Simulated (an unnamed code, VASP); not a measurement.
One calculation of LiSn2, two programs

INCAR

```
SYSTEM = LiSn2
ALGO = Normal
EDIFF = 1E-7
EDIFFG = -0.04
ENCUT = 600
GGA = PE
IBRION = 2
ISIF = 3
ISMEAR = 0
LASPH = .True.
LCHARG = .False.
LREAL = .False.
LWAVE = .False.
NELM = 80
NSW = 90
PREC = Accurate
SIGMA = 0.1
```

File KPOINTS:

```
k-points
0
Gamma
  6 6 4
  0 0 0
```

POSCAR

```
LiSn2
1.0
    3.9365228100      0.0000000000      0.0000000000
   -1.9682614000      3.4091287500      0.0000000000
    0.0000000000      0.0000000000      4.4954197200
Li Sn
1 2
Direct
    0.0000000000      0.0000000000      0.0000000000
    0.3333333300      0.6666666700      0.5000000000
    0.6666666700      0.3333333300      0.5000000000
```

Input for the unnamed code:

```yaml
crystal:
  lattice:
    - [3.93652281, 0.0, 0.0]
    - [-1.9682614, 3.40912875, 0.0]
    - [0.0, 0.0, 4.49541972]
  atoms:
    - { symbol: Li, position: [0.0, 0.0, 0.0] }
    - { symbol: Sn, position: [0.33333333, 0.66666667, 0.5] }
    - { symbol: Sn, position: [0.66666667, 0.33333333, 0.5] }
basis:
  ecutwfc: 420
kpoints:
  mp_grid: { grid: [6, 6, 4] }
hamiltonian:
  xc: pbe
scf:
  occupations: { method: gaussian, width: 0.1 }
  lower_state_search: "off"
output:
  forces: true
  stress: true
  eigenvalues: true
relax:
  adjacent_minimum: "off"
  f_tol: 0.04
  max_steps: 70
  cell: { stress_tol: 0.4 }
```

Change from the starting cell: species swapped into the MgB2 type (P6/mmm, No. 191).

Alike in both runs: task relaxation of cell and atoms; functional PBE; k mesh 6 × 6 × 4; occupations gaussian, width 0.1 eV; no spin polarisation.

```csv
,VASP,unnamed code
version,VASP 6.6.1,unnamed code
potentials or method,"VASP PAW PBE potentials, release 64 (Li_sv, Sn_d)","scalar-relativistic, plane waves, PAW"
plane-wave cutoff (eV),600,420
valence electrons in the cell,31,31
```

```tsv
	VASP	unnamed code	unnamed code less VASP
gap on the k mesh at the Fermi level, each at its own relaxed structure (eV)	none	none	-
relaxed volume (Å³/atom)	25.62	25.95	+0.327
relaxed length of the cell vector where the two differ most in proportion (Å)	5.060	5.094	+0.0345
```

A gap of «none» marks a metal or a gap that the smearing closes.

Noted on VASP's run: the cutoff is under 1.25 times that of the potentials, so the pressure is a little rough; the volume moved by over 15 %.

Time and hardware:

- unnamed code: 24 s of wall time on 1 thread of an Arm Neoverse V2, started by `dft run input.yaml --threads 1 --pin off --max-ram 2048MiB --backend cpu --events-out ev --progress --plain --runs-dir out`.

Each time is that of a single run on a shared host, so it is rough. The unnamed code's time covers its whole relaxation, of 16 steps. The unnamed code was a development build. These times show the scale of the cost.
